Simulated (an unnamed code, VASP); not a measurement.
**One calculation of MgS, two programs**

INCAR

```
SYSTEM = MgS
PREC = Accurate ; ENCUT = 600
EDIFF = 1E-6 ; ISMEAR = 0
SIGMA = 0.02 ; LREAL = .False.
LASPH = .True. ; NELM = 120
ALGO = Normal ; ISIF = 2
LWAVE = .False. ; LCHARG = .True.
GGA = CA ; LELF = .True.
LVHAR = .True. ; NBANDS = 11
GGA_COMPAT = .False.
```

Contents of KPOINTS:

```
Automatic mesh
0
Gamma
  8 8 8
  0 0 0
```

The input POSCAR:

```
MgS
1.0
    0.0000000000      2.5648455784      2.5648455784
    2.5648455784      0.0000000000      2.5648455784
    2.5648455784      2.5648455784      0.0000000000
Mg S
1 1
Direct
    0.0000000000      0.0000000000      0.0000000000
    0.5000000000      0.5000000000      0.5000000000
```

Input for the unnamed code:

```yaml
crystal:
  lattice:
    - [0.0, 2.5648455784, 2.5648455784]
    - [2.5648455784, 0.0, 2.5648455784]
    - [2.5648455784, 2.5648455784, 0.0]
  atoms:
    - { symbol: Mg, position: [0.0, 0.0, 0.0] }
    - { symbol: S, position: [0.5, 0.5, 0.5] }
basis:
  ecutwfc: 420
kpoints:
  mp_grid: { grid: [8, 8, 8] }
  band_path:
    path:
      - [[0.0, 0.0, 0.0], [0.5, 0.0, 0.5], [0.625, 0.25, 0.625]]
      - [[0.375, 0.375, 0.75], [0.0, 0.0, 0.0], [0.5, 0.5, 0.5], [0.5, 0.25, 0.75], [0.5, 0.0, 0.5]]
    npoints: 10
hamiltonian:
  xc: lda
  pseudopotentials: { kind: paw, paw: { folder: soft_1 } }
scf:
  occupations: { method: gaussian, width: 0.02 }
  n_extra_bands: 7
output:
  forces: true
  stress: true
  eigenvalues: true
```

Alike in both runs: task single point; functional LDA; k mesh 8 × 8 × 8; occupations gaussian, width 0.02 eV; no spin polarisation.

```csv
,VASP,unnamed code
version,VASP 6.6.1,unnamed code
potentials or method,"VASP PAW LDA potentials, release 64 (Mg, S), cutoff 600 eV","scalar-relativistic, plane waves, PAW"
valence electrons in the cell,8,16
```

```csv
,VASP,unnamed code,unnamed code less VASP
gap on the k mesh at the Fermi level (eV),2.65,2.65,+0.001
least direct gap on the mesh (eV),3.84,3.82,-0.013
pressure (GPa),-0.6,0.0,+0.59
```

LDA's correlation is that of Perdew and Zunger in VASP and of Perdew and Wang (1992) in the unnamed code. VASP's potentials hold 8 valence electrons a cell and the unnamed code's 16, so a difference there can come from the potentials and not from the codes.

Run times:

|  | unnamed code | VASP |
| --- | --- | --- |
| wall time | 0.67 s | not given |
| run on | 2 threads | 1 core |
| processor | AMD EPYC 7R13 (Zen 3) | AMD EPYC 9R45 (Zen 5) |
| launch command | `dft run input.yaml --threads 2 --pin off --max-ram 22528MiB --backend cpu --events-out ev --progress --plain --runs-dir out` | `mpirun -np 1 vasp_std > vasp.out` |

Each run was timed once on a host shared with other jobs, which can slow it. A time includes anything else that the run computed. The unnamed code was a development build.
